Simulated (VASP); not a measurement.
# P in VASP: single point with PBEsol+D4

Aim: the single point of P with PBEsol+D4.

All numbers are computed with VASP 6.6.1; they aren't measurements. Logs are shortened: lines on timing, memory, paths and dates and some standing lists are left out, and cuts for length are marked.

## Step 1: The cell of the first run

The cell holds a slab with vacuum, 4 atoms: a = 3.192 Å, b = 4.450 Å, c = 23.613 Å, α = 90.00°, β = 90.00°, γ = 90.00°.

## Step 2: Single point, PBEsol+D4

Contents of INCAR:

```
PREC = Accurate
ENCUT = 400
EDIFF = 1E-6
ISMEAR = 0
SIGMA = 0.04
LREAL = False
LASPH = True
NELM = 120
ALGO = Normal
ISIF = 2
LWAVE = False
LCHARG = False
LDIPOL = True
IDIPOL = 3
DIPOL = 0.5 0.5 0.649
GGA = PS
IVDW = 13
NBANDS = 18
GGA_COMPAT = False
NELMDL = -8
```

Contents of KPOINTS:

```
regular mesh
0
Gamma
  12 9 1
```

Contents of POSCAR:

```
P
1.0
    3.1924730731      0.0000000000      0.0000000000
    0.0000000000      4.4501139807      0.0000000000
    0.0000000000      0.0000000000     23.6130587164
P
4
Direct
    0.5000000000      0.5789018819      0.6028530747
    0.0000000000      0.9210981181      0.6028530747
    0.0000000000      0.0825440955      0.6942489763
    0.5000000000      0.4174559045      0.6942489763
```

Potentials or basis: VASP PAW PBE potentials, release 64 (P).

The run is started by

```sh
$ cat potpaw_PBE.64/P/POTCAR > POTCAR
$ mpirun -np 1 vasp_std > vasp.out
```

OUTCAR:

```text
PREC = Accurate
   ENCUT = 400
   EDIFF = 1E-6
   ISMEAR = 0
   LREAL = False
   LASPH = True
   NELM = 120
   ISIF = 2
   GGA = PS
   IVDW = 13
   NELMDL = -8

 ion  position               nearest neighbor table
   1  0.500  0.579  0.603-   2 2.21   2 2.21   4 2.27
   2  0.000  0.921  0.603-   1 2.21   1 2.21   3 2.27
   3  0.000  0.083  0.694-   4 2.18   4 2.18   2 2.27
   4  0.500  0.417  0.694-   3 2.18   3 2.18   1 2.27

  LATTYP: Found a simple orthorhombic cell.
 ALAT       =     3.1924730731
 B/A-ratio  =     1.3939393939
 C/A-ratio  =     7.3964785844

  Lattice vectors:

 A1 = (   3.1924730731,   0.0000000000,   0.0000000000)
 A2 = (   0.0000000000,   4.4501139807,   0.0000000000)
 A3 = (   0.0000000000,   0.0000000000,  23.6130587164)

Analysis of symmetry for initial positions (statically):
=====================================================================
 Subroutine PRICEL returns:
 Original cell was already a primitive cell.

 Routine SETGRP: Setting up the symmetry group for a
 simple orthorhombic supercell.

 Subroutine GETGRP returns: Found  4 space group operations
 (whereof  2 operations were pure point group operations)
 out of a pool of  8 trial point group operations.

The static configuration has the point symmetry C_1h.
 The point group associated with its full space group is C_2v.

Analysis of symmetry for dynamics (positions and initial velocities):
=====================================================================
 Subroutine PRICEL returns:
 Original cell was already a primitive cell.

 Routine SETGRP: Setting up the symmetry group for a
 simple orthorhombic supercell.

 Subroutine GETGRP returns: Found  4 space group operations
 (whereof  2 operations were pure point group operations)
 out of a pool of  8 trial point group operations.

The dynamic configuration has the point symmetry C_1h.
 The point group associated with its full space group is C_2v.

 Subroutine INISYM returns: Found  4 space group operations
 (whereof  2 operations are pure point group operations),
 and found     1 'primitive' translations

----------------------------------------------------------------------------------------

                                     Primitive cell

  volume of cell :     335.4676

  direct lattice vectors                    reciprocal lattice vectors
     3.192473073  0.000000000  0.000000000     0.313236784  0.000000000  0.000000000
     0.000000000  4.450113981  0.000000000     0.000000000  0.224713345  0.000000000
     0.000000000  0.000000000 23.613058716     0.000000000  0.000000000  0.042349448

  length of vectors
     3.192473073  4.450113981 23.613058716     0.313236784  0.224713345  0.042349448

  position of ions in fractional coordinates (direct lattice)
     0.500000000  0.578901882  0.602853075
     0.000000000  0.921098118  0.602853075
     0.000000000  0.082544095  0.694248976
     0.500000000  0.417455905  0.694248976

  ion indices of the primitive-cell ions
   primitive index   ion index
                 1           1
                 2           2
                 3           3
                 4           4

----------------------------------------------------------------------------------------

 KPOINTS: regular mesh

Automatic generation of k-mesh.
 Grid dimensions read from file:
 generate k-points for:   12    9    1

 Generating k-lattice:

  Cartesian coordinates                     Fractional coordinates (reciprocal lattice)
     0.026103065  0.000000000  0.000000000     0.083333333  0.000000000  0.000000000
     0.000000000  0.024968149  0.000000000     0.000000000  0.111111111  0.000000000
     0.000000000  0.000000000  0.042349448     0.000000000  0.000000000  1.000000000

  Length of vectors
     0.026103065  0.024968149  0.042349448

  Shift w.r.t. Gamma in fractional coordinates (k-lattice)
     0.000000000  0.000000000  0.000000000

 Subroutine IBZKPT returns following result:
 ===========================================

 Found     35 irreducible k-points:

 Following reciprocal coordinates:
            Coordinates               Weight
  0.000000  0.000000  0.000000      1.000000
  0.083333  0.000000  0.000000      2.000000
  0.166667  0.000000  0.000000      2.000000
  0.250000  0.000000  0.000000      2.000000
  0.333333  0.000000  0.000000      2.000000
  0.416667  0.000000  0.000000      2.000000
[... 16 lines left out ...]
  0.083333  0.333333  0.000000      4.000000
  0.166667  0.333333  0.000000      4.000000
 [... further k-points ...]
   k-points           NKPTS =     35   k-points in BZ     NKDIM =     35   number of bands    NBANDS=     18
   number of dos      NEDOS =    301   number of ions     NIONS =      4
   total plane-waves  NPLWV = 115200
   dimension x,y,z NGX =    24 NGY =   30 NGZ =  160
   dimension x,y,z NGXF=    48 NGYF=   60 NGZF=  320
   ions per type =               4
   NGX,Y,Z   is equivalent  to a cutoff of  12.50, 11.21, 11.26 a.u.
   NGXF,Y,Z  is equivalent  to a cutoff of  25.00, 22.41, 22.53 a.u.
 SYSTEM =  unknown system
   PREC   = accura    normal or accurate (medium, high low for compatibility)
   ISTART =      0    job   : 0-new  1-cont  2-samecut
   ICHARG =      2    charge: 1-file 2-atom 10-const
   ISPIN  =      1    spin polarized calculation?
   LNONCOLLINEAR =      F non collinear calculations
   LSORBIT =      F    spin-orbit coupling
   LASPH  =      T    aspherical Exc in radial PAW
   ENCUT  =  400.0 eV  29.40 Ry    5.42 a.u.   5.21  7.26 38.51*2*pi/ulx,y,z
   NELM   =    120;   NELMIN=  2; NELMDL= -8     # of ELM steps
   EDIFF  = 0.1E-05   stopping-criterion for ELM
   LREAL  =      F    real-space projection
   EDIFFG = 0.1E-04   stopping-criterion for IOM
   NSW    =      0    number of steps for IOM
   IBRION =     -1    ionic relax: 0-MD 1-quasi-New 2-CG
   NFREE  =      0    steps in history (QN), initial steepest desc. (CG)
   ISIF   =      2    stress and relaxation
   ISYM   =      2    0-nonsym 1-usesym 2-fastsym
   POTIM  = 0.5000    time-step for ionic-motion
   TEBEG  =    0.0;   TEEND  =   0.0 temperature during run
   PSTRESS=    0.0 pullay stress
   NELECT =      20.0000    total number of electrons
   NUPDOWN=      -1.0000    fix difference up-down
   EMIN   =  10.00;   EMAX   =-10.00  energy-range for DOS
   EFERMI =   0.00;   METHOD = LEGACY
   ISMEAR =     0;   SIGMA  =   0.04  broadening in eV -4-tet -1-fermi 0-gaus
   EFERMI_NEDOS =   21; number of points for ismear=-14 and -15
   IALGO  =     38    algorithm
   IMIX   =      4    mixing-type and parameters
     AMIX     =   0.40;   BMIX     =  1.00
     AMIX_MAG =   1.60;   BMIX_MAG =  1.00
  volume/ion in A,a.u.               =      83.87       565.96
  Fermi-wavevector in a.u.,A,eV,Ry     =   0.639540  1.208556  5.564944  0.409012
  Thomas-Fermi vector in A             =   1.705249
   LORBIT       =      0    0 simple, 1 ext, 2 COOP (PROOUT), +10 PAW based schemes
   GGA     = PS    functional components
   LHFCALC =     F    Hartree Fock is set to
   AEXX    =    0.0000 exact exchange contribution
   IVDW    =    13    specifies the selected vdW correction
   LEPSILON=     F    determine dielectric tensor
   LRPA    =     F    only Hartree local field effects (RPA)
 non-spin polarized calculation
 Gauss-broadening in eV      SIGMA  =   0.04
  energy-cutoff  :      400.00
  volume of cell :      335.47
 maximum number of plane-waves:      6130
 NGX is ok and might be reduce to    24

 dipolmoment           0.000000      0.000000     -0.000108 electrons x Angstroem

 number of electron      19.9999997 magnetization

 dipolmoment           0.000000      0.000000      0.000503 electrons x Angstroem

 Free energy of the ion-electron system (eV)
  ---------------------------------------------------
  ext. energy  EPLUGINS =         0.00000000
  ---------------------------------------------------
  free energy    TOTEN  =       -22.78955715 eV

  energy without entropy =      -22.78955715  energy(sigma->0) =      -22.78955715

 E-fermi :  -2.2314     XC(G=0):  -2.6873

 val. band max:       -2.4305975552   @ k =   0.0833   0.0000   0.0000
 cond. band min:      -2.0227215086   @ k =   0.0000   0.0000   0.0000
 fundamental gap:      0.4078760465
 Fermi energy:        -2.2314311751

 k-point     1 :       0.0000    0.0000    0.0000
  band No.  band energies     occupation
      1     -17.6984      2.00000
      2     -15.2200      2.00000
      3     -11.3237      2.00000
      4      -8.3814      2.00000
      5      -7.3239      2.00000
      6      -7.0985      2.00000
[... 10 lines left out ...]
     17       2.6604      0.00000
     18       3.0024      0.00000

 k-point     2 :       0.0833    0.0000    0.0000
  band No.  band energies     occupation
      1     -17.6083      2.00000
      2     -15.1273      2.00000
      3     -11.3430      2.00000
      4      -8.3082      2.00000
      5      -7.2423      2.00000
      6      -7.1264      2.00000
[... 10 lines left out ...]
     17       2.7648      0.00000
     18       3.0742      0.00000

 k-point     3 :       0.1667    0.0000    0.0000
  band No.  band energies     occupation
      1     -17.3392      2.00000
      2     -14.8499      2.00000
      3     -11.4652      2.00000
      4      -8.0945      2.00000
      5      -7.4092      2.00000
      6      -7.0130      2.00000
[... 10 lines left out ...]
     17       2.5398      0.00000
     18       3.2386      0.00000

 k-point     4 :       0.2500    0.0000    0.0000
  band No.  band energies     occupation
      1     -16.8945      2.00000
      2     -14.3894      2.00000
      3     -11.8669      2.00000
      4      -8.3316      2.00000
      5      -7.7636      2.00000
      6      -7.7197      2.00000
[... 375 lines left out ...]
      4     -10.2045      2.00000
      5      -6.5128      2.00000
      6      -4.9920      2.00000
[... 10 lines left out ...]
     17       2.8457      0.00000
     18       3.1745      0.00000

 k-point    23 :       0.0833    0.3333    0.0000
  band No.  band energies     occupation
      1     -17.0357      2.00000
      2     -15.7179      2.00000
      3     -11.6264      2.00000
      4     -10.1463      2.00000
      5      -6.4527      2.00000
      6      -5.9600      2.00000
[... 10 lines left out ...]
     17       2.9444      0.00000
     18       3.2281      0.00000

 k-point    24 :       0.1667    0.3333    0.0000
  band No.  band energies     occupation
      1     -16.7714      2.00000
      2     -15.4577      2.00000
      3     -11.5286      2.00000
      4     -10.0017      2.00000
      5      -7.2159      2.00000
      6      -6.4307      2.00000
[... 10 lines left out ...]
     17       3.2320      0.00000
     18       3.2393      0.00000

 [... further k-points ...]

------------------------ aborting loop because EDIFF is reached ----------------------------------------

 vacuum level on the upper side and lower side of the slab       (xc-potential included)        -0.019        -0.025

  DFT-D4 for vdW energy calculation

  Edisp (eV):   -0.55603

  FORCE on cell =-STRESS in cart. coord.  units (eV):
  Direction    XX          YY          ZZ          XY          YZ          ZX
  --------------------------------------------------------------------------------------
  -------------------------------------------------------------------------------------
  Total       2.08144    -0.53468    -1.33792     0.00000     0.00000     0.00000
  in kB       9.94084    -2.55358    -6.38983     0.00000     0.00000     0.00000
  external pressure =        0.33 kB  Pullay stress =        0.00 kB

 VOLUME and BASIS-vectors are now :
 -----------------------------------------------------------------------------
  energy-cutoff  :      400.00
  volume of cell :      335.47
      direct lattice vectors                 reciprocal lattice vectors
     3.192473073  0.000000000  0.000000000     0.313236784  0.000000000  0.000000000
     0.000000000  4.450113981  0.000000000     0.000000000  0.224713345  0.000000000
     0.000000000  0.000000000 23.613058716     0.000000000  0.000000000  0.042349448

 POSITION                                       TOTAL-FORCE (eV/Angst)
 -----------------------------------------------------------------------------------
      1.59624      2.57618     14.23521         0.000000      0.274047      0.308778
      0.00000      4.09899     14.23521         0.000000     -0.274047      0.308778
      0.00000      0.36733     16.39334         0.000000     -0.155347     -0.308778
      1.59624      1.85773     16.39334         0.000000      0.155347     -0.308778
 -----------------------------------------------------------------------------------
    total drift:                               -0.000000     -0.000000      0.000244

  FREE ENERGIE OF THE ION-ELECTRON SYSTEM (eV)
  ---------------------------------------------------
  free  energy   TOTEN  =       -23.3455917765 eV

  energy  without entropy=      -23.3455917765  energy(sigma->0) =      -23.34559178

 vacuum level on the upper side and lower side of the slab         2.410         2.405
```

It took 8.5 min on 1 thread of Intel Xeon 8259CL, shared host; peak memory 0.37 GiB.

What came out:

```yaml
Free_energy: -23.3456 eV
Largest_force: 0.413 eV/Å
Band_gap_on_the_k_mesh: 0.41 eV (least direct gap 0.42 eV)
Dispersion_energy_per_atom: -0.139 eV
```

Forces in eV/Å, atoms in the order of the input:
```
P    0.000  0.274  0.309
P    0.000 -0.274  0.309
P    0.000 -0.155 -0.309
P    0.000  0.155 -0.309
```

Caveat: the PAW data sets were made with another functional, which shifts forces and pressure a little.
